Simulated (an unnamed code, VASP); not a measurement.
**Hf5S3: VASP beside the unnamed code**

```
Hf S
1.0
     3.35955    0.00000    0.00000
    -1.67977    2.90945    0.00000
     0.00000    0.00000   15.48188
Hf S
5 3
Direct
  0.00000 0.00000 0.22852
  0.00000 0.00000 0.77148
  0.00000 0.00000 0.00000
  0.33333 0.66667 0.38545
  0.33333 0.66667 0.61455
  0.33333 0.66667 0.11196
  0.33333 0.66667 0.88804
  0.66667 0.33333 0.50000
```

Alike in both runs: task single point; functional PBE; k mesh 6 × 6 × 1; occupations gaussian, width 0.1 eV; no spin polarisation.

|  | VASP | unnamed code |
| --- | --- | --- |
| version | VASP 6.6.1 | unnamed code |
| potentials or method | VASP PAW PBE potentials, release 64 (Hf_pv, S) | scalar-relativistic, plane waves, PAW |
| plane-wave cutoff (eV) | 500 | 420 |
| valence electrons in the cell | 68 | 148 |

The unnamed code gave:

```
gap on the k mesh at the Fermi level (eV)                     : none
pressure (GPa)                                                : -0.1
traceless stress, the component that is largest in VASP (GPa) : 0.66
rms of the force components (eV/Å)                            : 0.033
```

Problem. Estimate VASP's values.

Solution. gap on the k mesh at the Fermi level (eV): none; pressure (GPa): -0.7; traceless stress, the component that is largest in VASP (GPa): 0.58; rms of the force components (eV/Å): 0.038.

Atom by atom the forces differ by 0.009 eV/Å (rms over components). A gap of «none» marks a metal or a gap that the smearing closes. The functional is the same, so the differences come from potentials, cutoffs and numerics. VASP's potentials hold 68 valence electrons a cell and the unnamed code's 148, so a difference there can come from the potentials and not from the codes.

The k mesh is coarse, so the values compare programs but aren't converged. Neither program's run includes spin-orbit coupling.

Run times:

|  | VASP | unnamed code |
| --- | --- | --- |
| wall time | not given | 33 s |
| run on | 1 core | 1 thread |
| processor | Intel Xeon 8259CL | AMD EPYC 7571 |
| launch command | `mpirun -np 1 vasp_std > vasp.out` | `dft run input.yaml --threads 1 --pin off --max-ram 2560MiB --backend cpu --events-out ev --progress --plain --runs-dir out` |

Each time is that of a single run on a host shared with other jobs, which can slow it. A time includes anything else that the run computed. The unnamed code was a development build. These times show the scale of the cost.
